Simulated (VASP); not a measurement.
# Bi in VASP: notebook, part 2 of 2

VASP 6.6.1.

### Step 3. Single point, PBE+D3(BJ)

The input, INCAR:

```
SYSTEM = Bi
  PREC = Accurate
  ENCUT = 400
  EDIFF = 1E-6
  ISMEAR = 0
  SIGMA = 0.05
  LREAL = .False.
  LASPH = .True.
  NELM = 120
  ALGO = Normal
  ISIF = 2
  LWAVE = .False.
  LCHARG = .False.
  LDIPOL = .True.
  IDIPOL = 3
  DIPOL = 0.5 0.5 0.465
  GGA = PE
  IVDW = 12
  NBANDS = 22
  GGA_COMPAT = .False.
  NELMDL = -8
```

The input, KPOINTS:

```
Automatic mesh
0
Gamma
  9 9 1
  0 0 0
```

The input, POSCAR:

```
Bi
1.0
    4.2407509862      0.0000000000      0.0000000000
   -2.1203754931      3.6725980851      0.0000000000
    0.0000000000      0.0000000000     19.7511764817
Bi
2
Direct
    0.6666666667      0.3333333333      0.5088900143
    0.3333333333      0.6666666667      0.4204319646
```

Potentials or basis: VASP PAW PBE potentials, release 64 (Bi_d).

Launch:

```bash
$ cat potpaw_PBE.64/Bi_d/POTCAR > POTCAR
$ mpirun -np 1 vasp_std > vasp.out
```

OUTCAR:

```text
SYSTEM = Bi
   PREC = Accurate
   ENCUT = 400
   EDIFF = 1E-6
   ISMEAR = 0
   LREAL = .False.
   LASPH = .True.
   NELM = 120
   ISIF = 2
   GGA = PE
   IVDW = 12
   NELMDL = -8
 IVDW          = 12

 ion  position               nearest neighbor table
   1  0.667  0.333  0.509-   2 3.01   2 3.01   2 3.01
   2  0.333  0.667  0.420-   1 3.01   1 3.01   1 3.01

  LATTYP: Found a hexagonal cell.
 ALAT       =     4.2407509862
 C/A-ratio  =     4.6574714115

  Lattice vectors:

 A1 = (   4.2407509862,   0.0000000000,   0.0000000000)
 A2 = (  -2.1203754931,   3.6725980851,   0.0000000000)
 A3 = (   0.0000000000,   0.0000000000,  19.7511764817)

Analysis of symmetry for initial positions (statically):
=====================================================================
 Subroutine PRICEL returns:
 Original cell was already a primitive cell.

 Routine SETGRP: Setting up the symmetry group for a
 hexagonal supercell.

 Subroutine GETGRP returns: Found 12 space group operations
 (whereof  6 operations were pure point group operations)
 out of a pool of 24 trial point group operations.

The static configuration has the point symmetry C_3v.
 The point group associated with its full space group is D_3d.

Analysis of symmetry for dynamics (positions and initial velocities):
=====================================================================
 Subroutine PRICEL returns:
 Original cell was already a primitive cell.

 Routine SETGRP: Setting up the symmetry group for a
 hexagonal supercell.

 Subroutine GETGRP returns: Found 12 space group operations
 (whereof  6 operations were pure point group operations)
 out of a pool of 24 trial point group operations.

The dynamic configuration has the point symmetry C_3v.
 The point group associated with its full space group is D_3d.

 Subroutine INISYM returns: Found 12 space group operations
 (whereof  6 operations are pure point group operations),
 and found     1 'primitive' translations

----------------------------------------------------------------------------------------

                                     Primitive cell

  volume of cell :     307.6162

  direct lattice vectors                    reciprocal lattice vectors
     4.240750986  0.000000000  0.000000000     0.235807291  0.136143403  0.000000000
    -2.120375493  3.672598085  0.000000000     0.000000000  0.272286805  0.000000000
     0.000000000  0.000000000 19.751176482     0.000000000  0.000000000  0.050629895

  length of vectors
     4.240750986  4.240750986 19.751176482     0.272286805  0.272286805  0.050629895

  position of ions in fractional coordinates (direct lattice)
     0.666666667  0.333333333  0.508890014
     0.333333333  0.666666667  0.420431965

  ion indices of the primitive-cell ions
   primitive index   ion index
                 1           1
                 2           2

----------------------------------------------------------------------------------------

 KPOINTS: Automatic mesh

Automatic generation of k-mesh.
 Grid dimensions read from file:
 generate k-points for:    9    9    1

 Generating k-lattice:

  Cartesian coordinates                     Fractional coordinates (reciprocal lattice)
[... 23 lines left out ...]
  0.222222  0.111111  0.000000     12.000000
  0.333333  0.111111  0.000000     12.000000
  0.444444  0.111111  0.000000      6.000000
  0.222222  0.222222  0.000000      6.000000
  0.333333  0.222222  0.000000     12.000000
  0.333333  0.333333  0.000000      2.000000
   k-points           NKPTS =     12   k-points in BZ     NKDIM =     12   number of bands    NBANDS=     22
   number of dos      NEDOS =    301   number of ions     NIONS =      2
   total plane-waves  NPLWV = 109760
   dimension x,y,z NGX =    28 NGY =   28 NGZ =  140
   dimension x,y,z NGXF=    56 NGYF=   56 NGZF=  280
   ions per type =               2
   NGX,Y,Z   is equivalent  to a cutoff of  10.98, 10.98, 11.78 a.u.
   NGXF,Y,Z  is equivalent  to a cutoff of  21.95, 21.95, 23.57 a.u.
 SYSTEM =  Bi
   PREC   = accura    normal or accurate (medium, high low for compatibility)
   ISTART =      0    job   : 0-new  1-cont  2-samecut
   ICHARG =      2    charge: 1-file 2-atom 10-const
   ISPIN  =      1    spin polarized calculation?
   LNONCOLLINEAR =      F non collinear calculations
   LSORBIT =      F    spin-orbit coupling
   LASPH  =      T    aspherical Exc in radial PAW
   ENCUT  =  400.0 eV  29.40 Ry    5.42 a.u.   6.92  6.92 32.21*2*pi/ulx,y,z
   NELM   =    120;   NELMIN=  2; NELMDL= -8     # of ELM steps
   EDIFF  = 0.1E-05   stopping-criterion for ELM
   LREAL  =      F    real-space projection
   EDIFFG = 0.1E-04   stopping-criterion for IOM
   NSW    =      0    number of steps for IOM
   IBRION =     -1    ionic relax: 0-MD 1-quasi-New 2-CG
   NFREE  =      0    steps in history (QN), initial steepest desc. (CG)
   ISIF   =      2    stress and relaxation
   ISYM   =      2    0-nonsym 1-usesym 2-fastsym
   POTIM  = 0.5000    time-step for ionic-motion
   TEBEG  =    0.0;   TEEND  =   0.0 temperature during run
   PSTRESS=    0.0 pullay stress
   NELECT =      30.0000    total number of electrons
   NUPDOWN=      -1.0000    fix difference up-down
   EMIN   =  10.00;   EMAX   =-10.00  energy-range for DOS
   EFERMI =   0.00;   METHOD = LEGACY
   ISMEAR =     0;   SIGMA  =   0.05  broadening in eV -4-tet -1-fermi 0-gaus
   EFERMI_NEDOS =   21; number of points for ismear=-14 and -15
   IALGO  =     38    algorithm
   IMIX   =      4    mixing-type and parameters
     AMIX     =   0.40;   BMIX     =  1.00
     AMIX_MAG =   1.60;   BMIX_MAG =  1.00
  volume/ion in A,a.u.               =     153.81      1037.95
  Fermi-wavevector in a.u.,A,eV,Ry     =   0.753550  1.424003  7.725904  0.567838
  Thomas-Fermi vector in A             =   1.851015
   LORBIT       =      0    0 simple, 1 ext, 2 COOP (PROOUT), +10 PAW based schemes
   GGA     = PE    functional components
   LHFCALC =     F    Hartree Fock is set to
   AEXX    =    0.0000 exact exchange contribution
   IVDW    =    12    specifies the selected vdW correction
   LEPSILON=     F    determine dielectric tensor
   LRPA    =     F    only Hartree local field effects (RPA)
 non-spin polarized calculation
 Gauss-broadening in eV      SIGMA  =   0.05
  energy-cutoff  :      400.00
  volume of cell :      307.62
 maximum number of plane-waves:      5609
 NGX is ok and might be reduce to    28

 dipolmoment           0.000000      0.000000      0.000019 electrons x Angstroem

 number of electron      29.9999998 magnetization

 dipolmoment           0.000000      0.000000     -0.000000 electrons x Angstroem

 Free energy of the ion-electron system (eV)
  ---------------------------------------------------
  ext. energy  EPLUGINS =         0.00000000
  ---------------------------------------------------
  free energy    TOTEN  =        -7.53307451 eV

  energy without entropy =       -7.53307451  energy(sigma->0) =       -7.53307451

 E-fermi :  -1.3467     XC(G=0):  -2.8490

 val. band max:       -1.5964657663   @ k =   0.0000   0.0000   0.0000
 cond. band min:      -1.0152426810   @ k =   0.0000   0.0000   0.0000
 fundamental gap:      0.5812230853
 Fermi energy:        -1.3466541263

 k-point     1 :       0.0000    0.0000    0.0000
  band No.  band energies     occupation
      1     -24.4043      2.00000
      2     -24.4043      2.00000
      3     -24.2631      2.00000
      4     -24.2631      2.00000
      5     -24.2438      2.00000
      6     -24.0711      2.00000
[... 289 lines left out ...]
     21       4.9626      0.00000
     22       5.4712      0.00000

------------------------ aborting loop because EDIFF is reached ----------------------------------------

 vacuum level on the upper side and lower side of the slab       (xc-potential included)        -0.102        -0.102

 Edisp (eV)   -0.46004

 E8    (eV) :    -0.2424

  FORCE on cell =-STRESS in cart. coord.  units (eV):
  Direction    XX          YY          ZZ          XY          YZ          ZX
  --------------------------------------------------------------------------------------
  -------------------------------------------------------------------------------------
  Total       0.36150     0.36150     0.19554     0.00000    -0.00000     0.00000
  in kB       1.88283     1.88283     1.01846     0.00000    -0.00000     0.00000
  external pressure =        1.59 kB  Pullay stress =        0.00 kB

 VOLUME and BASIS-vectors are now :
 -----------------------------------------------------------------------------
  energy-cutoff  :      400.00
  volume of cell :      307.62
      direct lattice vectors                 reciprocal lattice vectors
     4.240750986  0.000000000  0.000000000     0.235807291  0.136143403  0.000000000
    -2.120375493  3.672598085  0.000000000     0.000000000  0.272286805  0.000000000
     0.000000000  0.000000000 19.751176482     0.000000000  0.000000000  0.050629895

 POSITION                                       TOTAL-FORCE (eV/Angst)
 -----------------------------------------------------------------------------------
      2.12038      1.22420     10.05118        -0.000000      0.000000      0.142478
     -0.00000      2.44840      8.30403         0.000000     -0.000000     -0.142478
 -----------------------------------------------------------------------------------
    total drift:                               -0.000000     -0.000000      0.000036

  FREE ENERGIE OF THE ION-ELECTRON SYSTEM (eV)
  ---------------------------------------------------
  free  energy   TOTEN  =        -7.9931131786 eV

  energy  without entropy=       -7.9931131786  energy(sigma->0) =       -7.99311318

 vacuum level on the upper side and lower side of the slab         2.306         2.307
```

OSZICAR:

```text
N       E                     dE             d eps       ncg     rms          rms(c)
DAV:   1     0.205520261411E+03    0.20552E+03   -0.12913E+04   712   0.882E+02
DAV:   2     0.768560720809E+01   -0.19783E+03   -0.19492E+03   596   0.276E+02
DAV:   3    -0.709860230892E+01   -0.14784E+02   -0.14734E+02   664   0.972E+01
[... 16 lines left out ...]
DAV:  20    -0.753305818115E+01   -0.11504E-04   -0.23543E-06   474   0.758E-03    0.115E-03
DAV:  21    -0.753306423816E+01   -0.60570E-05   -0.16388E-07   456   0.278E-03    0.662E-04
DAV:  22    -0.753307061986E+01   -0.63817E-05   -0.21584E-07   452   0.227E-03    0.283E-04
DAV:  23    -0.753307401866E+01   -0.33988E-05   -0.15841E-07   458   0.118E-03    0.105E-04
DAV:  24    -0.753307450789E+01   -0.48923E-06   -0.17761E-08   424   0.531E-04
   1 F= -.79931132E+01 E0= -.79931132E+01  d E =-.100444E-13
```

stdout:

```text
POSCAR found type information on POSCAR Bi
 POSCAR found :  1 types and       2 ions
 scaLAPACK will be used
 LDA part: xc-table for (Slater+PW92), standard interpolation
 POSCAR, INCAR and KPOINTS ok, starting setup
 FFT: planning ... GRIDC
 FFT: planning ... GRID_SOFT
 FFT: planning ... GRID
 WAVECAR not read
 entering main loop
```

It took 2.5 min on 1 thread of Intel Xeon 8481C, shared host; peak memory 0.32 GiB.

Results:

```yaml
Free_energy: -7.9931 eV
Largest_force: 0.142 eV/Å
Dispersion_energy_per_atom: -0.230 eV
```

Forces in eV/Å, atoms in the order of the input:
```
Bi   0.000  0.000  0.142
Bi   0.000  0.000 -0.142
```

Caveat: spin-orbit coupling is left out, which moves the levels of the heavy elements.
